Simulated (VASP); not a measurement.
# W3N4 (Pm-3m) in VASP: a series of runs

Runs on W3N4. Level: PBE. Tasks: single point.

Everything below comes from runs of VASP 6.6.1. Logs are shortened: lines on timing, memory, paths and dates and some standing lists are left out, and cuts for length are marked.

**1. The cell of the first run**

It takes space group Pm-3m (No. 221, cubic). Conventional cell: a = 4.122 Å, b = 4.122 Å, c = 4.122 Å, α = 90.00°, β = 90.00°, γ = 90.00°. W (site symmetry 4/mmm) has 6 N at 2.06 Å within 2.7 Å. Within 2.7 Å of N (site symmetry m-3m) lie 6 W at 2.06 Å. N (site symmetry 4/mmm) has 4 W at 2.06 Å within 2.7 Å.

**2. Single point, PBE**

Input file INCAR:

```
SYSTEM = W3N4
PREC     = Accurate       ! precision mode
ENCUT    = 1330           ! plane-wave cutoff, eV
EDIFF    = 1E-6           ! SCF threshold, eV
ISMEAR   = 0              ! smearing method
SIGMA    = 0.1            ! smearing width, eV
LREAL    = .FALSE.        ! projectors in reciprocal space
LASPH    = .TRUE.         ! aspherical terms in the spheres
NELM     = 120            ! most SCF steps
ALGO     = Normal         ! electronic algorithm
ISIF     = 2              ! what is computed and relaxed
LWAVE    = .FALSE.        ! write WAVECAR
LCHARG   = .FALSE.        ! write CHGCAR
GGA      = PE             ! functional
NBANDS   = 40             ! bands
GGA_COMPAT= .FALSE.
```

Input file KPOINTS:

```
regular mesh
0
G
  8 8 8
  0 0 0
```

Input file POSCAR:

```
W3N4
1.0
    4.1220000000      0.0000000000      0.0000000000
    0.0000000000      4.1220000000      0.0000000000
    0.0000000000      0.0000000000      4.1220000000
W N
3 4
Direct
    0.5000000000      0.5000000000      0.0000000000
    0.0000000000      0.5000000000      0.5000000000
    0.5000000000      0.0000000000      0.5000000000
    0.5000000000      0.5000000000      0.5000000000
    0.5000000000      0.0000000000      0.0000000000
    0.0000000000      0.5000000000      0.0000000000
    0.0000000000      0.0000000000      0.5000000000
```

Potentials or basis: VASP PAW PBE potentials, release 64 (W_sv, N_h).

Launch:

```
$ cat potpaw_PBE.64/W_sv/POTCAR potpaw_PBE.64/N_h/POTCAR > POTCAR
$ mpirun -np 1 vasp_std > vasp.out
```

OUTCAR:

```text
SYSTEM = W3N4
   PREC = Accurate
   ENCUT = 1330
   EDIFF = 1E-6
   ISMEAR = 0
   LREAL = .FALSE.
   LASPH = .TRUE.
   NELM = 120
   ISIF = 2
   GGA = PE

 ion  position               nearest neighbor table
   1  0.500  0.500  0.000-   4 2.06   5 2.06   6 2.06   4 2.06   5 2.06   6 2.06   3 2.91   3 2.91
                             3 2.91   2 2.91   3 2.91   2 2.91   2 2.91   2 2.91
   2  0.000  0.500  0.500-   4 2.06   6 2.06   7 2.06   6 2.06   7 2.06   4 2.06   3 2.91   3 2.91
                             1 2.91   1 2.91   3 2.91   1 2.91   1 2.91   3 2.91
   3  0.500  0.000  0.500-   4 2.06   5 2.06   7 2.06   5 2.06   4 2.06   7 2.06   2 2.91   1 2.91
                             2 2.91   1 2.91   1 2.91   2 2.91   1 2.91   2 2.91
   4  0.500  0.500  0.500-   1 2.06   2 2.06   3 2.06   1 2.06   3 2.06   2 2.06
   5  0.500  0.000  0.000-   1 2.06   3 2.06   3 2.06   1 2.06
   6  0.000  0.500  0.000-   1 2.06   2 2.06   2 2.06   1 2.06
   7  0.000  0.000  0.500-   2 2.06   3 2.06   2 2.06   3 2.06

  LATTYP: Found a simple cubic cell.
 ALAT       =     4.1220000000

  Lattice vectors:

 A1 = (   4.1220000000,   0.0000000000,   0.0000000000)
 A2 = (   0.0000000000,   4.1220000000,   0.0000000000)
 A3 = (   0.0000000000,   0.0000000000,   4.1220000000)

Analysis of symmetry for initial positions (statically):
=====================================================================
 Subroutine PRICEL returns:
 Original cell was already a primitive cell.

 Routine SETGRP: Setting up the symmetry group for a
 simple cubic supercell.

 Subroutine GETGRP returns: Found 48 space group operations
 (whereof 48 operations were pure point group operations)
 out of a pool of 48 trial point group operations.

The static configuration has the point symmetry O_h .

Analysis of symmetry for dynamics (positions and initial velocities):
=====================================================================
 Subroutine PRICEL returns:
 Original cell was already a primitive cell.

 Routine SETGRP: Setting up the symmetry group for a
 simple cubic supercell.

 Subroutine GETGRP returns: Found 48 space group operations
 (whereof 48 operations were pure point group operations)
 out of a pool of 48 trial point group operations.

The dynamic configuration has the point symmetry O_h .

 Subroutine INISYM returns: Found 48 space group operations
 (whereof 48 operations are pure point group operations),
 and found     1 'primitive' translations

----------------------------------------------------------------------------------------

                                     Primitive cell

  volume of cell :      70.0364

  direct lattice vectors                    reciprocal lattice vectors
     4.122000000  0.000000000  0.000000000     0.242600679  0.000000000  0.000000000
     0.000000000  4.122000000  0.000000000     0.000000000  0.242600679  0.000000000
     0.000000000  0.000000000  4.122000000     0.000000000  0.000000000  0.242600679

  length of vectors
     4.122000000  4.122000000  4.122000000     0.242600679  0.242600679  0.242600679

  position of ions in fractional coordinates (direct lattice)
     0.500000000  0.500000000  0.000000000
     0.000000000  0.500000000  0.500000000
     0.500000000  0.000000000  0.500000000
     0.500000000  0.500000000  0.500000000
     0.500000000  0.000000000  0.000000000
     0.000000000  0.500000000  0.000000000
     0.000000000  0.000000000  0.500000000

  ion indices of the primitive-cell ions
   primitive index   ion index
                 1           1
                 2           2
                 3           3
                 4           4
                 5           5
                 6           6
                 7           7

----------------------------------------------------------------------------------------

 KPOINTS: regular mesh

Automatic generation of k-mesh.
 Grid dimensions read from file:
 generate k-points for:    8    8    8

 Generating k-lattice:

  Cartesian coordinates                     Fractional coordinates (reciprocal lattice)
     0.030325085  0.000000000  0.000000000     0.125000000  0.000000000  0.000000000
     0.000000000  0.030325085  0.000000000     0.000000000  0.125000000  0.000000000
     0.000000000  0.000000000  0.030325085     0.000000000  0.000000000  0.125000000

  Length of vectors
     0.030325085  0.030325085  0.030325085

  Shift w.r.t. Gamma in fractional coordinates (k-lattice)
     0.000000000  0.000000000  0.000000000

 Subroutine IBZKPT returns following result:
 ===========================================

 Found     35 irreducible k-points:

 Following reciprocal coordinates:
            Coordinates               Weight
  0.000000  0.000000  0.000000      1.000000
  0.125000  0.000000  0.000000      6.000000
  0.250000  0.000000  0.000000      6.000000
  0.375000  0.000000  0.000000      6.000000
  0.500000  0.000000  0.000000      3.000000
  0.125000  0.125000  0.000000     12.000000
[... 16 lines left out ...]
  0.375000  0.375000  0.125000     24.000000
  0.500000  0.375000  0.125000     24.000000
 [... further k-points ...]
   k-points           NKPTS =     35   k-points in BZ     NKDIM =     35   number of bands    NBANDS=     40
   number of dos      NEDOS =    301   number of ions     NIONS =      7
   total plane-waves  NPLWV = 125000
   dimension x,y,z NGX =    50 NGY =   50 NGZ =   50
   dimension x,y,z NGXF=   100 NGYF=  100 NGZF=  100
   ions per type =               3   4
   NGX,Y,Z   is equivalent  to a cutoff of  20.17, 20.17, 20.17 a.u.
   NGXF,Y,Z  is equivalent  to a cutoff of  40.33, 40.33, 40.33 a.u.
 SYSTEM =  W3N4
   PREC   = accura    normal or accurate (medium, high low for compatibility)
   ISTART =      0    job   : 0-new  1-cont  2-samecut
   ICHARG =      2    charge: 1-file 2-atom 10-const
   ISPIN  =      1    spin polarized calculation?
   LNONCOLLINEAR =      F non collinear calculations
   LSORBIT =      F    spin-orbit coupling
   LASPH  =      T    aspherical Exc in radial PAW
   ENCUT  = 1330.0 eV  97.75 Ry    9.89 a.u.  12.26 12.26 12.26*2*pi/ulx,y,z
   NELM   =    120;   NELMIN=  2; NELMDL= -5     # of ELM steps
   EDIFF  = 0.1E-05   stopping-criterion for ELM
   LREAL  =      F    real-space projection
   EDIFFG = 0.1E-04   stopping-criterion for IOM
   NSW    =      0    number of steps for IOM
   IBRION =     -1    ionic relax: 0-MD 1-quasi-New 2-CG
   NFREE  =      0    steps in history (QN), initial steepest desc. (CG)
   ISIF   =      2    stress and relaxation
   ISYM   =      2    0-nonsym 1-usesym 2-fastsym
   POTIM  = 0.5000    time-step for ionic-motion
   TEBEG  =    0.0;   TEEND  =   0.0 temperature during run
   PSTRESS=    0.0 pullay stress
   NELECT =      62.0000    total number of electrons
   NUPDOWN=      -1.0000    fix difference up-down
   EMIN   =  10.00;   EMAX   =-10.00  energy-range for DOS
   EFERMI =   0.00;   METHOD = LEGACY
   ISMEAR =     0;   SIGMA  =   0.10  broadening in eV -4-tet -1-fermi 0-gaus
   EFERMI_NEDOS =   21; number of points for ismear=-14 and -15
   IALGO  =     38    algorithm
   IMIX   =      4    mixing-type and parameters
     AMIX     =   0.40;   BMIX     =  1.00
     AMIX_MAG =   1.60;   BMIX_MAG =  1.00
  volume/ion in A,a.u.               =      10.01        67.52
  Fermi-wavevector in a.u.,A,eV,Ry     =   1.571921  2.970500 33.619124  2.470936
  Thomas-Fermi vector in A             =   2.673433
   LORBIT       =      0    0 simple, 1 ext, 2 COOP (PROOUT), +10 PAW based schemes
   GGA     = PE    functional components
   LHFCALC =     F    Hartree Fock is set to
   AEXX    =    0.0000 exact exchange contribution
   IVDW    =     0    specifies the selected vdW correction
   LEPSILON=     F    determine dielectric tensor
   LRPA    =     F    only Hartree local field effects (RPA)
 non-spin polarized calculation
 Gauss-broadening in eV      SIGMA  =   0.10
  energy-cutoff  :     1330.00
  volume of cell :       70.04
 maximum number of plane-waves:      7809
 NGX is ok and might be reduce to    50

 number of electron      61.9999999 magnetization

 Free energy of the ion-electron system (eV)
  ---------------------------------------------------
  ext. energy  EPLUGINS =         0.00000000
  ---------------------------------------------------
  free energy    TOTEN  =       -72.14789506 eV

  energy without entropy =      -72.12036018  energy(sigma->0) =      -72.13412762

 E-fermi :  12.0379     XC(G=0): -13.3977

 val. band max:       12.0329991831   @ k =   0.5000   0.0000   0.0000
 cond. band min:      12.0466869523   @ k =   0.5000   0.1250   0.1250
 fundamental gap:      0.0136877693
 Fermi energy:        12.0378914901

 k-point     1 :       0.0000    0.0000    0.0000
  band No.  band energies     occupation
      1     -63.7620      2.00000
      2     -63.6731      2.00000
      3     -63.6731      2.00000
      4     -28.5007      2.00000
      5     -28.5007      2.00000
      6     -28.5007      2.00000
[... 32 lines left out ...]
     39      14.9609      0.00000
     40      14.9609      0.00000

 k-point     2 :       0.1250    0.0000    0.0000
  band No.  band energies     occupation
      1     -63.7590      2.00000
      2     -63.6761      2.00000
      3     -63.6731      2.00000
      4     -28.4875      2.00000
      5     -28.4875      2.00000
      6     -28.4809      2.00000
[... 32 lines left out ...]
     39      14.8373      0.00000
     40      14.9623      0.00000

 k-point     3 :       0.2500    0.0000    0.0000
  band No.  band energies     occupation
      1     -63.7507      2.00000
      2     -63.6844      2.00000
      3     -63.6731      2.00000
      4     -28.4529      2.00000
      5     -28.4529      2.00000
      6     -28.4241      2.00000
[... 853 lines left out ...]
  band No.  band energies     occupation
      1     -63.7198      2.00000
      2     -63.6983      2.00000
      3     -63.6898      2.00000
      4     -28.6811      2.00000
      5     -28.2692      2.00000
      6     -28.2253      2.00000
[... 32 lines left out ...]
     39      16.5561      0.00000
     40      16.8908      0.00000

 k-point    24 :       0.5000    0.3750    0.1250
  band No.  band energies     occupation
      1     -63.7131      2.00000
      2     -63.7026      2.00000
      3     -63.6921      2.00000
      4     -28.6985      2.00000
      5     -28.2910      2.00000
      6     -28.2069      2.00000
[... 32 lines left out ...]
     39      16.6136      0.00000
     40      16.7779      0.00000

 [... further k-points ...]
[... 5 lines left out ...]
  --------------------------------------------------------------------------------------
  -------------------------------------------------------------------------------------
  Total       12.6833500     12.6833500     12.6833500      0.0000000      0.0000000     -0.0000000
  in kB      290.1486783    290.1486783    290.1486783      0.0000000      0.0000000     -0.0000000
  external PRESSURE =     290.1486783 kB  Pullay stress =       0.0000000 kB

 VOLUME and BASIS-vectors are now :
 -----------------------------------------------------------------------------
  energy-cutoff  :     1330.00
  volume of cell :       70.04
      direct lattice vectors                 reciprocal lattice vectors
     4.122000000  0.000000000  0.000000000     0.242600679  0.000000000  0.000000000
     0.000000000  4.122000000  0.000000000     0.000000000  0.242600679  0.000000000
     0.000000000  0.000000000  4.122000000     0.000000000  0.000000000  0.242600679

 POSITION                                       TOTAL-FORCE (eV/Angst)
 -----------------------------------------------------------------------------------
      2.06100      2.06100      0.00000         0.000000      0.000000      0.000000
      0.00000      2.06100      2.06100         0.000000      0.000000      0.000000
      2.06100      0.00000      2.06100         0.000000      0.000000      0.000000
      2.06100      2.06100      2.06100         0.000000      0.000000      0.000000
      2.06100      0.00000      0.00000         0.000000      0.000000      0.000000
      0.00000      2.06100      0.00000         0.000000      0.000000      0.000000
      0.00000      0.00000      2.06100         0.000000      0.000000      0.000000
 -----------------------------------------------------------------------------------
    total drift:                                0.000000      0.000000      0.000000

  FREE ENERGIE OF THE ION-ELECTRON SYSTEM (eV)
  ---------------------------------------------------
  free  energy   TOTEN  =       -72.1478950587 eV

  energy  without entropy=      -72.1203601822  energy(sigma->0) =      -72.13412762
```

It took 3.8 min on 1 thread of Intel Xeon Platinum 8488C (Sapphire Rapids), shared host; peak memory 0.54 GiB.

What came out:

- Free energy: -72.1479 eV
- Pressure: 29.0 GPa
- Band gap on the k mesh: zero (bands 31 and 32 overlap by 2.58 eV)

Caveat: the cell stands under pressure; spin-orbit coupling is left out, which moves the levels of the heavy elements.

**3. Single point, PBE, collinear spin, zero start**

Input file INCAR:

```
SYSTEM = W3N4
PREC     = Accurate       ! precision mode
ENCUT    = 600            ! plane-wave cutoff, eV
EDIFF    = 1E-6           ! SCF threshold, eV
ISMEAR   = 0              ! smearing method
SIGMA    = 0.1            ! smearing width, eV
LREAL    = .FALSE.        ! projectors in reciprocal space
LASPH    = .TRUE.         ! aspherical terms in the spheres
NELM     = 200            ! most SCF steps
ALGO     = Normal         ! electronic algorithm
ISIF     = 2              ! what is computed and relaxed
LWAVE    = .FALSE.        ! write WAVECAR
LCHARG   = .FALSE.        ! write CHGCAR
ISPIN    = 2              ! spin polarisation
MAGMOM   = 0 0 0 0 0 0 0  ! initial moments
LORBIT   = 11             ! projections on sites
LMAXMIX  = 4              ! l up to which the mixer works
GGA      = PE             ! functional
NBANDS   = 44             ! bands
GGA_COMPAT= .FALSE.
```

Input file KPOINTS:

```
Automatic mesh
0
G
  4 4 4
  0 0 0
```

POSCAR is that of step 2.

Potentials or basis: VASP PAW PBE potentials, release 64 (W_sv, N).

Launch:

```
$ cat potpaw_PBE.64/W_sv/POTCAR potpaw_PBE.64/N/POTCAR > POTCAR
$ mpirun -np 1 vasp_std > vasp.out
```

Run time: 68 s. Hardware: 1 thread of Intel Xeon 8481C, shared host; peak memory 0.26 GiB.

It converged, with:

| Quantity | Value |
| --- | --- |
| Free energy | -71.7467 eV |
| Pressure | 30.3 GPa |
| Band gap on the k mesh | zero (filled and empty bands overlap) |
| Net moment | 0.00 μB per cell |
| Valence electrons inside the program's atomic spheres | W 12.22; N 3.91, 3.76 (each value once) |

Levels at points of the mesh, in eV from the Fermi level:
Spin up:
```tsv
k point	band 28	band 29	band 30	band 31	band 32	band 33	band 34	band 35
(0.00, 0.00, 0.00)	-3.83	-2.56	-2.56	-2.56	-1.14	-1.14	-1.14	-0.52
(0.50, 0.00, 0.00)	-4.03	-3.89	-2.05	-0.25	-0.25	-0.21	-0.06	-0.06
(0.50, 0.50, 0.00)	-1.92	-0.81	0.12	0.14	0.28	0.28	1.14	1.14
(0.50, 0.50, 0.50)	-3.29	1.00	1.00	1.00	1.58	1.58	1.58	2.53
```
Spin down:
```csv
k point,band 28,band 29,band 30,band 31,band 32,band 33,band 34,band 35
"(0.00, 0.00, 0.00)",-3.83,-2.56,-2.56,-2.56,-1.14,-1.14,-1.14,-0.52
"(0.50, 0.00, 0.00)",-4.03,-3.89,-2.05,-0.25,-0.25,-0.21,-0.06,-0.06
"(0.50, 0.50, 0.00)",-1.92,-0.81,0.12,0.14,0.28,0.28,1.14,1.14
"(0.50, 0.50, 0.50)",-3.29,1.00,1.00,1.00,1.58,1.58,1.58,2.53
```

Caveat: the k points lie up to 0.38 Å⁻¹ apart, too coarse for converged energies and pressures of a metal; spin-orbit coupling is left out, which moves the levels of the heavy elements.

The gap in the log of VASP goes by the Fermi energy; the results here count the filled bands.